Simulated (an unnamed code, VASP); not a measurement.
One calculation of SrO, two programs

```
Sr O
1.0
     0.02842    2.58252    2.58252
     2.58252    0.02842    2.58252
     2.58252    2.58252    0.02842
Sr O
1 1
Direct
  0.00000 0.00000 0.00000
  0.50000 0.50000 0.50000
```

Change from the starting cell: epitaxial_111 strain -1.0%.

Alike in both runs: task single point; functional HSE06; k mesh 6 × 6 × 6; no spin polarisation.

|  | VASP | unnamed code |
| --- | --- | --- |
| version | VASP 6.6.1 | unnamed code |
| potentials or method | VASP PAW PBE potentials, release 64 (Sr_sv, O) | plane waves, PAW |
| plane-wave cutoff (eV) | 520 | 420 |
| occupations | gaussian, width 0.01 eV | fixed |
| valence electrons in the cell | 16 | 16 |

```csv
,VASP,unnamed code,unnamed code less VASP
gap on the k mesh at the Fermi level (eV),4.73,4.78,+0.052
pressure (GPa),1.5,0.9,-0.56
"traceless stress, the component that is largest in VASP (GPa)",-0.65,-0.65,+0.001
```

The unnamed code's warnings: stress exchange threshold loose, stress scf threshold loose.
